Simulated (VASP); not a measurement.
# GaBiSe4 (P6/mmm) in VASP: single point with PBE

Aim: the single point of GaBiSe4 with PBE.

Program: VASP 6.6.1. These are calculated values, not measurements. Logs are shortened: lines on timing, memory, paths and dates and some standing lists are left out, and cuts for length are marked.

## (1) The cell of the first run

It takes space group P6/mmm (No. 191, hexagonal). The conventional cell has a = 4.934 Å, b = 4.934 Å, c = 10.311 Å, α = 90.00°, β = 90.00°, γ = 120.00°. Within 3.4 Å of Ga (site symmetry 6/mmm) lie 8 Se at 2.59 to 2.85 Å. Within 3.4 Å of Bi (site symmetry 6/mmm) lie 2 Se at 2.57 Å. Se (site symmetry -6m2) has 9 Se at 2.85 to 3.85 Å and 3 Ga at 2.85 Å within 3.9 Å. Se (site symmetry 6mm) has 1 Bi at 2.57 Å and 1 Ga at 2.59 Å within 3.4 Å.

The cell was generated, and may not be a known phase.

## (2) Single point, PBE

INCAR

```
SYSTEM = GaBiSe4
ALGO = Normal
EDIFF = 1E-6
ENCUT = 500
GGA = PE
GGA_COMPAT = .FALSE.
ISIF = 2
ISMEAR = 0
LASPH = .TRUE.
LCHARG = .FALSE.
LREAL = .FALSE.
LWAVE = .FALSE.
NBANDS = 35
NELM = 120
PREC = Accurate
SIGMA = 0.15
```

KPOINTS

```
k-points
0
G
  3 3 2
  0 0 0
```

POSCAR

```
GaBiSe4
1.0
    4.9342994527      0.0000000000      0.0000000000
   -2.4671497264      4.2732286760      0.0000000000
    0.0000000000      0.0000000000     10.3105156895
Ga Bi Se
1 1 4
Direct
    0.0000000000      0.0000000000      0.5000000000
    0.0000000000      0.0000000000      0.0000000000
    0.3333333333      0.6666666667      0.5000000000
    0.6666666667      0.3333333333      0.5000000000
    0.0000000000      0.0000000000      0.7508815194
    0.0000000000      0.0000000000      0.2491184806
```

Potentials or basis: VASP PAW PBE potentials, release 64 (Ga_d, Bi_d, Se).

Command:

```bash
> cat potpaw_PBE.64/Ga_d/POTCAR potpaw_PBE.64/Bi_d/POTCAR potpaw_PBE.64/Se/POTCAR > POTCAR
> mpirun -np 1 vasp_std > vasp.out
```

OUTCAR:

```text
SYSTEM = GaBiSe4
   EDIFF = 1E-6
   ENCUT = 500
   GGA = PE
   ISIF = 2
   ISMEAR = 0
   LASPH = .TRUE.
   LREAL = .FALSE.
   NELM = 120
   PREC = Accurate

 ion  position               nearest neighbor table
   1  0.000  0.000  0.500-   5 2.59   6 2.59   3 2.85   4 2.85   4 2.85   3 2.85   4 2.85   3 2.85

   2  0.000  0.000  0.000-   5 2.57   6 2.57
   3  0.333  0.667  0.500-   1 2.85   1 2.85   1 2.85
   4  0.667  0.333  0.500-   1 2.85   1 2.85   1 2.85
   5  0.000  0.000  0.751-   2 2.57   1 2.59
   6  0.000  0.000  0.249-   2 2.57   1 2.59

  LATTYP: Found a hexagonal cell.
 ALAT       =     4.9342994527
 C/A-ratio  =     2.0895601875

  Lattice vectors:

 A1 = (   4.9342994527,   0.0000000000,   0.0000000000)
 A2 = (  -2.4671497264,   4.2732286760,   0.0000000000)
 A3 = (   0.0000000000,   0.0000000000,  10.3105156895)

Analysis of symmetry for initial positions (statically):
=====================================================================
 Subroutine PRICEL returns:
 Original cell was already a primitive cell.

 Routine SETGRP: Setting up the symmetry group for a
 hexagonal supercell.

 Subroutine GETGRP returns: Found 24 space group operations
 (whereof 24 operations were pure point group operations)
 out of a pool of 24 trial point group operations.

The static configuration has the point symmetry D_6h.

Analysis of symmetry for dynamics (positions and initial velocities):
=====================================================================
 Subroutine PRICEL returns:
 Original cell was already a primitive cell.

 Routine SETGRP: Setting up the symmetry group for a
 hexagonal supercell.

 Subroutine GETGRP returns: Found 24 space group operations
 (whereof 24 operations were pure point group operations)
 out of a pool of 24 trial point group operations.

The dynamic configuration has the point symmetry D_6h.

 Subroutine INISYM returns: Found 24 space group operations
 (whereof 24 operations are pure point group operations),
 and found     1 'primitive' translations

----------------------------------------------------------------------------------------

                                     Primitive cell

  volume of cell :     217.4012

  direct lattice vectors                    reciprocal lattice vectors
     4.934299453  0.000000000  0.000000000     0.202663014  0.117007546  0.000000000
    -2.467149726  4.273228676  0.000000000     0.000000000  0.234015092  0.000000000
     0.000000000  0.000000000 10.310515690     0.000000000  0.000000000  0.096988359

  length of vectors
     4.934299453  4.934299453 10.310515690     0.234015092  0.234015092  0.096988359

  position of ions in fractional coordinates (direct lattice)
     0.000000000  0.000000000  0.500000000
     0.000000000  0.000000000  0.000000000
     0.333333333  0.666666667  0.500000000
     0.666666667  0.333333333  0.500000000
     0.000000000  0.000000000  0.750881519
     0.000000000  0.000000000  0.249118481

  ion indices of the primitive-cell ions
   primitive index   ion index
                 1           1
                 2           2
                 3           3
                 4           4
                 5           5
                 6           6

----------------------------------------------------------------------------------------

 KPOINTS: k-points

Automatic generation of k-mesh.
 Grid dimensions read from file:
 generate k-points for:    3    3    2

 Generating k-lattice:

  Cartesian coordinates                     Fractional coordinates (reciprocal lattice)
     0.067554338  0.039002515  0.000000000     0.333333333  0.000000000  0.000000000
     0.000000000  0.078005031  0.000000000     0.000000000  0.333333333  0.000000000
     0.000000000  0.000000000  0.048494180     0.000000000  0.000000000  0.500000000

  Length of vectors
     0.078005031  0.078005031  0.048494180

  Shift w.r.t. Gamma in fractional coordinates (k-lattice)
     0.000000000  0.000000000  0.000000000

 Subroutine IBZKPT returns following result:
 ===========================================

 Found      6 irreducible k-points:

 Following reciprocal coordinates:
            Coordinates               Weight
  0.000000  0.000000  0.000000      1.000000
  0.333333 -0.000000  0.000000      6.000000
  0.333333  0.333333  0.000000      2.000000
  0.000000  0.000000  0.500000      1.000000
  0.333333 -0.000000  0.500000      6.000000
  0.333333  0.333333  0.500000      2.000000
   k-points           NKPTS =      6   k-points in BZ     NKDIM =      6   number of bands    NBANDS=     35
   number of dos      NEDOS =    301   number of ions     NIONS =      6
   total plane-waves  NPLWV = 103680
   dimension x,y,z NGX =    36 NGY =   36 NGZ =   80
   dimension x,y,z NGXF=    72 NGYF=   72 NGZF=  160
   ions per type =               1   1   4
   NGX,Y,Z   is equivalent  to a cutoff of  12.13, 12.13, 12.90 a.u.
   NGXF,Y,Z  is equivalent  to a cutoff of  24.26, 24.26, 25.80 a.u.
 SYSTEM =  GaBiSe4
   PREC   = accura    normal or accurate (medium, high low for compatibility)
   ISTART =      0    job   : 0-new  1-cont  2-samecut
   ICHARG =      2    charge: 1-file 2-atom 10-const
   ISPIN  =      1    spin polarized calculation?
   LNONCOLLINEAR =      F non collinear calculations
   LSORBIT =      F    spin-orbit coupling
   LASPH  =      T    aspherical Exc in radial PAW
   ENCUT  =  500.0 eV  36.75 Ry    6.06 a.u.   9.00  9.00 18.80*2*pi/ulx,y,z
   NELM   =    120;   NELMIN=  2; NELMDL= -5     # of ELM steps
   EDIFF  = 0.1E-05   stopping-criterion for ELM
   LREAL  =      F    real-space projection
[... 7 lines left out ...]
   TEBEG  =    0.0;   TEEND  =   0.0 temperature during run
   PSTRESS=    0.0 pullay stress
   NELECT =      52.0000    total number of electrons
   NUPDOWN=      -1.0000    fix difference up-down
   EMIN   =  10.00;   EMAX   =-10.00  energy-range for DOS
   EFERMI =   0.00;   METHOD = LEGACY
   ISMEAR =     0;   SIGMA  =   0.15  broadening in eV -4-tet -1-fermi 0-gaus
   EFERMI_NEDOS =   21; number of points for ismear=-14 and -15
   IALGO  =     38    algorithm
   IMIX   =      4    mixing-type and parameters
     AMIX     =   0.40;   BMIX     =  1.00
     AMIX_MAG =   1.60;   BMIX_MAG =  1.00
  volume/ion in A,a.u.               =      36.23       244.52
  Fermi-wavevector in a.u.,A,eV,Ry     =   1.016222  1.920381 14.050835  1.032707
  Thomas-Fermi vector in A             =   2.149553
   LORBIT       =      0    0 simple, 1 ext, 2 COOP (PROOUT), +10 PAW based schemes
   GGA     = PE    functional components
   LHFCALC =     F    Hartree Fock is set to
   AEXX    =    0.0000 exact exchange contribution
   IVDW    =     0    specifies the selected vdW correction
   LEPSILON=     F    determine dielectric tensor
   LRPA    =     F    only Hartree local field effects (RPA)
 non-spin polarized calculation
 Gauss-broadening in eV      SIGMA  =   0.15
  energy-cutoff  :      500.00
  volume of cell :      217.40
 maximum number of plane-waves:      5553
 NGX is ok and might be reduce to    36

 number of electron      52.0000008 magnetization

 Free energy of the ion-electron system (eV)
  ---------------------------------------------------
  ext. energy  EPLUGINS =         0.00000000
  ---------------------------------------------------
  free energy    TOTEN  =       -18.67259226 eV

  energy without entropy =      -18.62230203  energy(sigma->0) =      -18.64744715

 E-fermi :   1.4735     XC(G=0):  -7.7484

 val. band max:        1.1403664156   @ k =   0.3333   0.3333   0.5000
 cond. band min:       1.5270958035   @ k =   0.3333  -0.0000   0.0000
 fundamental gap:      0.3867293879
 Fermi energy:         1.4734611668

 k-point     1 :       0.0000    0.0000    0.0000
  band No.  band energies     occupation
      1     -21.8914      2.00000
      2     -21.8914      2.00000
      3     -21.8846      2.00000
      4     -21.7760      2.00000
      5     -21.7760      2.00000
      6     -13.5213      2.00000
[... 27 lines left out ...]
     34       7.7350      0.00000
     35       8.4168      0.00000

 k-point     2 :       0.3333   -0.0000    0.0000
  band No.  band energies     occupation
      1     -21.8914      2.00000
      2     -21.8897      2.00000
      3     -21.8837      2.00000
      4     -21.7766      2.00000
      5     -21.7762      2.00000
      6     -13.4511      2.00000
[... 27 lines left out ...]
     34       6.9917      0.00000
     35       7.4235      0.00000

 k-point     3 :       0.3333    0.3333    0.0000
  band No.  band energies     occupation
      1     -21.8901      2.00000
      2     -21.8901      2.00000
      3     -21.8834      2.00000
      4     -21.7765      2.00000
      5     -21.7765      2.00000
      6     -13.4267      2.00000
[... 27 lines left out ...]
     34       7.8814      0.00000
     35       7.8823      0.00000

 k-point     4 :       0.0000    0.0000    0.5000
  band No.  band energies     occupation
      1     -21.8914      2.00000
      2     -21.8914      2.00000
      3     -21.8846      2.00000
      4     -21.7760      2.00000
      5     -21.7760      2.00000
      6     -13.5206      2.00000
[... 27 lines left out ...]
     34       7.9849      0.00000
     35       7.9849      0.00000

 k-point     5 :       0.3333   -0.0000    0.5000
  band No.  band energies     occupation
      1     -21.8914      2.00000
      2     -21.8897      2.00000
      3     -21.8837      2.00000
      4     -21.7766      2.00000
      5     -21.7762      2.00000
      6     -13.4494      2.00000
[... 27 lines left out ...]
     34       6.8797      0.00000
     35       8.0251      0.00000

 k-point     6 :       0.3333    0.3333    0.5000
  band No.  band energies     occupation
      1     -21.8901      2.00000
      2     -21.8901      2.00000
      3     -21.8833      2.00000
      4     -21.7765      2.00000
      5     -21.7765      2.00000
      6     -13.4240      2.00000
[... 27 lines left out ...]
     34       7.5281      0.00000
     35       8.1541      0.00000

------------------------ aborting loop because EDIFF is reached ----------------------------------------

  FORCE on cell =-STRESS in cart. coord.  units (eV):
  Direction    XX          YY          ZZ          XY          YZ          ZX
  --------------------------------------------------------------------------------------
  -------------------------------------------------------------------------------------
  Total        0.0461028      0.0461028      0.5210949     -0.0000000      0.0000000     -0.0000000
  in kB        0.3397630      0.3397630      3.8403017     -0.0000000      0.0000000     -0.0000000
  external PRESSURE =       1.5066092 kB  Pullay stress =       0.0000000 kB

 VOLUME and BASIS-vectors are now :
 -----------------------------------------------------------------------------
  energy-cutoff  :      500.00
  volume of cell :      217.40
      direct lattice vectors                 reciprocal lattice vectors
     4.934299453  0.000000000  0.000000000     0.202663014  0.117007546  0.000000000
    -2.467149726  4.273228676  0.000000000     0.000000000  0.234015092  0.000000000
     0.000000000  0.000000000 10.310515690     0.000000000  0.000000000  0.096988359

 POSITION                                       TOTAL-FORCE (eV/Angst)
 -----------------------------------------------------------------------------------
      0.00000      0.00000      5.15526         0.000000      0.000000      0.000000
      0.00000      0.00000      0.00000         0.000000      0.000000      0.000000
     -0.00000      2.84882      5.15526         0.000000     -0.000000      0.000000
      2.46715      1.42441      5.15526        -0.000000      0.000000      0.000000
      0.00000      0.00000      7.74198        -0.000000      0.000000     -0.004549
      0.00000      0.00000      2.56854         0.000000     -0.000000      0.004549
 -----------------------------------------------------------------------------------
    total drift:                                0.000000     -0.000000     -0.000000

  FREE ENERGIE OF THE ION-ELECTRON SYSTEM (eV)
  ---------------------------------------------------
  free  energy   TOTEN  =       -18.6725922607 eV

  energy  without entropy=      -18.6223020300  energy(sigma->0) =      -18.64744715
```

Wall time 58 s (1 thread of Intel Xeon 8481C, shared host); peak memory 0.32 GiB.

What came out:

```
Free energy            : -18.6726 eV
Pressure               : 0.2 GPa
Largest force          : 0.005 eV/Å
Band gap on the k mesh : zero (bands 26 and 27 overlap by 0.61 eV)
```

Forces on the atoms (eV/Å):
```
Ga   0.000  0.000  0.000
Bi   0.000  0.000  0.000
Se   0.000  0.000  0.000
Se   0.000  0.000  0.000
Se   0.000  0.000 -0.005
Se   0.000  0.000  0.005
```

Caveat: the k points lie up to 0.49 Å⁻¹ apart, too coarse for converged energies and pressures of a metal; spin-orbit coupling is left out, which moves the levels of the heavy elements.

The gap in the log of VASP goes by the Fermi energy; the results here count the filled bands.